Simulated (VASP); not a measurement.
# O (Fm-3m) in VASP: further runs

The runs below take O through electric field gradients, with PBE.

Everything below comes from runs of VASP 6.6.1. Logs are shortened: lines on timing, memory, paths and dates and some standing lists are left out, and cuts for length are marked.

### Step 1. The cell of the first run

Symmetry: Fm-3m, No. 225, cubic system. The conventional cell has a = 3.172 Å, b = 3.172 Å, c = 3.172 Å, α = 90.00°, β = 90.00°, γ = 90.00°. O (site symmetry m-3m) has 12 O at 2.24 Å within 3.0 Å.

### Step 2. Electric field gradients, PBE

The input, INCAR:

```
SYSTEM = O
  ALGO = Normal
  EDIFF = 1E-8
  ENCUT = 520
  GGA = PE
  ISIF = 2
  ISMEAR = -1
  LASPH = .True.
  LCHARG = .False.
  LEFG = .True.
  LREAL = .False.
  LWAVE = .False.
  NBANDS = 9
  NELM = 80
  PREC = Accurate
  SIGMA = 0.03
```

The input, KPOINTS:

```
k-points
0
Gamma
  16 16 16
  0 0 0
```

The input, POSCAR:

```
O
1.0
    0.0000000000      1.5862498817      1.5862498817
    1.5862498817      0.0000000000      1.5862498817
    1.5862498817      1.5862498817      0.0000000000
O
1
Direct
    0.0000000000      0.0000000000      0.0000000000
```

Potentials or basis: VASP PAW PBE potentials, release 64 (O).

Command:

```console
> cat potpaw_PBE.64/O/POTCAR > POTCAR
> mpirun -np 1 vasp_std > vasp.out
```

OUTCAR:

```text
SYSTEM = O
   EDIFF = 1E-8
   ENCUT = 520
   GGA = PE
   ISIF = 2
   ISMEAR = -1
   LASPH = .True.
   LREAL = .False.
   NELM = 80
   PREC = Accurate

 ion  position               nearest neighbor table
   1  0.000  0.000  0.000-

  LATTYP: Found a face centered cubic cell.
 ALAT       =     3.1724997634

  Lattice vectors:

 A1 = (   0.0000000000,   1.5862498817,   1.5862498817)
 A2 = (   1.5862498817,   0.0000000000,   1.5862498817)
 A3 = (   1.5862498817,   1.5862498817,   0.0000000000)

Analysis of symmetry for initial positions (statically):
=====================================================================
 Subroutine PRICEL returns:
 Original cell was already a primitive cell.

 Routine SETGRP: Setting up the symmetry group for a
 face centered cubic supercell.

 Subroutine GETGRP returns: Found 48 space group operations
 (whereof 48 operations were pure point group operations)
 out of a pool of 48 trial point group operations.

The static configuration has the point symmetry O_h .

Analysis of symmetry for dynamics (positions and initial velocities):
=====================================================================
 Subroutine PRICEL returns:
 Original cell was already a primitive cell.

 Routine SETGRP: Setting up the symmetry group for a
 face centered cubic supercell.

 Subroutine GETGRP returns: Found 48 space group operations
 (whereof 48 operations were pure point group operations)
 out of a pool of 48 trial point group operations.

The dynamic configuration has the point symmetry O_h .

 Subroutine INISYM returns: Found 48 space group operations
 (whereof 48 operations are pure point group operations),
 and found     1 'primitive' translations

----------------------------------------------------------------------------------------

                                     Primitive cell

  volume of cell :       7.9826

  direct lattice vectors                    reciprocal lattice vectors
     0.000000000  1.586249882  1.586249882    -0.315208849  0.315208849  0.315208849
     1.586249882  0.000000000  1.586249882     0.315208849 -0.315208849  0.315208849
     1.586249882  1.586249882  0.000000000     0.315208849  0.315208849 -0.315208849

  length of vectors
     2.243296096  2.243296096  2.243296096     0.545957742  0.545957742  0.545957742

  position of ions in fractional coordinates (direct lattice)
     0.000000000  0.000000000  0.000000000

  ion indices of the primitive-cell ions
   primitive index   ion index
                 1           1

----------------------------------------------------------------------------------------

 KPOINTS: k-points

Automatic generation of k-mesh.
 Grid dimensions read from file:
 generate k-points for:   16   16   16

 Generating k-lattice:

  Cartesian coordinates                     Fractional coordinates (reciprocal lattice)
    -0.019700553  0.019700553  0.019700553     0.062500000  0.000000000  0.000000000
     0.019700553 -0.019700553  0.019700553     0.000000000  0.062500000  0.000000000
     0.019700553  0.019700553 -0.019700553     0.000000000  0.000000000  0.062500000

  Length of vectors
     0.034122359  0.034122359  0.034122359

  Shift w.r.t. Gamma in fractional coordinates (k-lattice)
     0.000000000  0.000000000  0.000000000

 Subroutine IBZKPT returns following result:
 ===========================================

 Found    145 irreducible k-points:

 Following reciprocal coordinates:
            Coordinates               Weight
  0.000000  0.000000  0.000000      1.000000
  0.062500  0.000000  0.000000      8.000000
  0.125000  0.000000  0.000000      8.000000
  0.187500  0.000000  0.000000      8.000000
  0.250000  0.000000  0.000000      8.000000
  0.312500  0.000000  0.000000      8.000000
[... 16 lines left out ...]
 -0.125000  0.062500  0.000000     24.000000
 -0.062500  0.062500  0.000000     12.000000
 [... further k-points ...]
   k-points           NKPTS =    145   k-points in BZ     NKDIM =    145   number of bands    NBANDS=      9
   number of dos      NEDOS =    301   number of ions     NIONS =      1
   total plane-waves  NPLWV =   5832
   dimension x,y,z NGX =    18 NGY =   18 NGZ =   18
   dimension x,y,z NGXF=    36 NGYF=   36 NGZF=   36
   ions per type =               1
   NGX,Y,Z   is equivalent  to a cutoff of  13.34, 13.34, 13.34 a.u.
   NGXF,Y,Z  is equivalent  to a cutoff of  26.68, 26.68, 26.68 a.u.
 SYSTEM =  O
   PREC   = accura    normal or accurate (medium, high low for compatibility)
   ISTART =      0    job   : 0-new  1-cont  2-samecut
   ICHARG =      2    charge: 1-file 2-atom 10-const
   ISPIN  =      1    spin polarized calculation?
   LNONCOLLINEAR =      F non collinear calculations
   LSORBIT =      F    spin-orbit coupling
   LASPH  =      T    aspherical Exc in radial PAW
   ENCUT  =  520.0 eV  38.22 Ry    6.18 a.u.   4.17  4.17  4.17*2*pi/ulx,y,z
   NELM   =     80;   NELMIN=  2; NELMDL= -5     # of ELM steps
   EDIFF  = 0.1E-07   stopping-criterion for ELM
   LREAL  =      F    real-space projection
   EDIFFG = 0.1E-06   stopping-criterion for IOM
   NSW    =      0    number of steps for IOM
   IBRION =     -1    ionic relax: 0-MD 1-quasi-New 2-CG
   NFREE  =      0    steps in history (QN), initial steepest desc. (CG)
   ISIF   =      2    stress and relaxation
   ISYM   =      2    0-nonsym 1-usesym 2-fastsym
   POTIM  = 0.5000    time-step for ionic-motion
   TEBEG  =    0.0;   TEEND  =   0.0 temperature during run
   PSTRESS=    0.0 pullay stress
   NELECT =       6.0000    total number of electrons
   NUPDOWN=      -1.0000    fix difference up-down
   EMIN   =  10.00;   EMAX   =-10.00  energy-range for DOS
   EFERMI =   0.00;   METHOD = LEGACY
   ISMEAR =    -1;   SIGMA  =   0.03  broadening in eV -4-tet -1-fermi 0-gaus
   EFERMI_NEDOS =   21; number of points for ismear=-14 and -15
   IALGO  =     38    algorithm
   IMIX   =      4    mixing-type and parameters
     AMIX     =   0.40;   BMIX     =  1.00
     AMIX_MAG =   1.60;   BMIX_MAG =  1.00
  volume/ion in A,a.u.               =       7.98        53.87
  Fermi-wavevector in a.u.,A,eV,Ry     =   1.488482  2.812824 30.144786  2.215579
  Thomas-Fermi vector in A             =   2.601511
   LORBIT       =      0    0 simple, 1 ext, 2 COOP (PROOUT), +10 PAW based schemes
   GGA     = PE    functional components
   LHFCALC =     F    Hartree Fock is set to
   AEXX    =    0.0000 exact exchange contribution
   IVDW    =     0    specifies the selected vdW correction
   LEPSILON=     F    determine dielectric tensor
   LRPA    =     F    only Hartree local field effects (RPA)
 non-spin polarized calculation
  energy-cutoff  :      520.00
  volume of cell :        7.98
 maximum number of plane-waves:       228
 NGX is ok and might be reduce to    18
   NGX =  9   NGY =  9   NGZ =  9

 number of electron       6.0000004 magnetization

 Free energy of the ion-electron system (eV)
  ---------------------------------------------------
  ext. energy  EPLUGINS =         0.00000000
  ---------------------------------------------------
  free energy    TOTEN  =        -2.28989638 eV

  energy without entropy =       -2.28680630  energy(sigma->0) =       -2.28835134

 E-fermi :   1.9159     XC(G=0): -12.0823

 val. band max:        1.9136506853   @ k =  -0.3750   0.1250   0.0000
 cond. band min:       1.9177737657   @ k =   0.3125   0.3125   0.0000
 fundamental gap:      0.0041230804
 Fermi energy:         1.9159252332

 k-point     1 :       0.0000    0.0000    0.0000
  band No.  band energies     occupation
      1     -19.1660      2.00000
      2       3.7625      0.00000
      3       3.7625      0.00000
      4       3.7625      0.00000
      5      20.1637      0.00000
      6      36.4896      0.00000
      7      36.4896      0.00000
      8      36.4896      0.00000
      9      41.1806      0.00000

 k-point     2 :       0.0625    0.0000    0.0000
  band No.  band energies     occupation
      1     -19.0554      2.00000
      2       3.4473      0.00000
      3       3.7295      0.00000
      4       3.7295      0.00000
      5      20.3739      0.00000
      6      34.9665      0.00000
      7      36.6232      0.00000
      8      36.6232      0.00000
      9      42.8760      0.00000

 k-point     3 :       0.1250    0.0000    0.0000
  band No.  band energies     occupation
      1     -18.7259      2.00000
      2       2.5664      0.00000
      3       3.6379      0.00000
      4       3.6379      0.00000
      5      20.9400      0.00000
      6      32.6146      0.00000
      7      36.8989      0.00000
      8      36.8989      0.00000
      9      44.3424      0.00000

 k-point     4 :       0.1875    0.0000    0.0000
  band No.  band energies     occupation
      1     -18.1938      2.00000
      2       1.2692      2.00000
      3       3.5042      0.00000
      4       3.5042      0.00000
      5      21.7055      0.00000
      6      30.5401      0.00000
      7      36.9155      0.00000
      8      36.9155      0.00000
      9      43.0994      0.00000

 k-point     5 :       0.2500    0.0000    0.0000
  band No.  band energies     occupation
      1     -17.4911      2.00000
      2      -0.2659      2.00000
      3       3.3516      0.00000
      4       3.3516      0.00000
      5      22.4813      0.00000
      6      28.9214      0.00000
      7      36.3618      0.00000
      8      36.3618      0.00000
      9      41.7607      0.00000

 k-point     6 :       0.3125    0.0000    0.0000
  band No.  band energies     occupation
      1     -16.6760      2.00000
      2      -1.8547      2.00000
      3       3.2039      0.00000
      4       3.2039      0.00000
      5      23.0915      0.00000
      6      27.8051      0.00000
      7      35.5227      0.00000
      8      35.5227      0.00000
      9      40.8042      0.00000
[... 169 lines left out ...]
 k-point    21 :      -0.2500    0.0625    0.0000
  band No.  band energies     occupation
      1     -17.1410      2.00000
      2      -0.7818      2.00000
      3       2.9253      0.00000
      4       3.4079      0.00000
      5      22.8423      0.00000
      6      28.4471      0.00000
      7      34.6532      0.00000
      8      36.4055      0.00000
      9      42.8361      0.00000

 k-point    22 :      -0.1875    0.0625    0.0000
  band No.  band energies     occupation
      1     -17.8841      2.00000
      2       0.7444      2.00000
      3       3.1078      0.00000
      4       3.5618      0.00000
      5      22.1040      0.00000
      6      29.8329      0.00000
      7      35.5156      0.00000
      8      37.3089      0.00000
      9      41.5458      0.00000

 k-point    23 :      -0.1250    0.0625    0.0000
  band No.  band energies     occupation
      1     -18.4740      2.00000
      2       2.0785      0.00882
      3       3.3140      0.00000
      4       3.6791      0.00000
      5      21.3301      0.00000
      6      31.5905      0.00000
      7      36.1996      0.00000
      8      37.4114      0.00000
      9      41.9336      0.00000

 k-point    24 :      -0.0625    0.0625    0.0000
  band No.  band energies     occupation
      1     -18.8716      2.00000
      2       3.0269      0.00000
      3       3.5338      0.00000
      4       3.7387      0.00000
      5      20.7002      0.00000
      6      33.5248      0.00000
      7      36.5187      0.00000
      8      36.9451      0.00000
      9      43.7715      0.00000

 [... further k-points ...]
[... 5 lines left out ...]
  --------------------------------------------------------------------------------------
  -------------------------------------------------------------------------------------
  Total       -0.0226625     -0.0226625     -0.0226625      0.0000000     -0.0000000     -0.0000000
  in kB       -4.5485593     -4.5485593     -4.5485593      0.0000000     -0.0000000     -0.0000000
  external PRESSURE =      -4.5485593 kB  Pullay stress =       0.0000000 kB

 VOLUME and BASIS-vectors are now :
 -----------------------------------------------------------------------------
  energy-cutoff  :      520.00
  volume of cell :        7.98
      direct lattice vectors                 reciprocal lattice vectors
     0.000000000  1.586249882  1.586249882    -0.315208849  0.315208849  0.315208849
     1.586249882  0.000000000  1.586249882     0.315208849 -0.315208849  0.315208849
     1.586249882  1.586249882  0.000000000     0.315208849  0.315208849 -0.315208849

 POSITION                                       TOTAL-FORCE (eV/Angst)
 -----------------------------------------------------------------------------------
      0.00000      0.00000      0.00000        -0.000000     -0.000000      0.000000
 -----------------------------------------------------------------------------------
    total drift:                                0.000000     -0.000000      0.000000

  FREE ENERGIE OF THE ION-ELECTRON SYSTEM (eV)
  ---------------------------------------------------
  free  energy   TOTEN  =        -2.2898963762 eV

  energy  without entropy=       -2.2868062998  energy(sigma->0) =       -2.28835134

 Electric field gradients (V/A^2)
---------------------------------------------------------------------
 ion       V_xx      V_yy      V_zz      V_xy      V_xz      V_yz
---------------------------------------------------------------------
   1      -0.000    -0.000     0.000    -0.001    -0.001    -0.001
---------------------------------------------------------------------

 Electric field gradients after diagonalization (V/A^2)
 (convention: |V_zz| > |V_xx| > |V_yy|)
----------------------------------------------------------------------
 ion       V_xx      V_yy      V_zz     asymmetry (V_yy - V_xx)/ V_zz
----------------------------------------------------------------------
   1       0.001     0.001    -0.002       0.000
----------------------------------------------------------------------

           NMR quadrupolar parameters

 Cq : quadrupolar parameter    Cq=e*Q*V_zz/h
 eta: asymmetry parameters     (V_yy - V_xx)/ V_zz
 Q  : nuclear electric quadrupole moment in mb (millibarn)
----------------------------------------------------------------------
 ion       Cq(MHz)       eta       Q (mb)
----------------------------------------------------------------------
   1      -0.000       0.000       1.000
----------------------------------------------------------------------
```

Run time: 5.9 s. Hardware: 1 thread of AMD EPYC 9R14 (Zen 4), shared host; peak memory 0.09 GiB.

Results:

```
Free energy            : -2.2899 eV
Pressure               : -0.5 GPa
Band gap on the k mesh : zero (band 3 reaches 3.76 eV, above the bottom of band 4 at 0.41 eV)
```

Caveat: without QUAD_EFG the Cq values of the log hold for a quadrupole moment of 1 mb, not for the nuclei.

(Continued in part 2 of 2.)
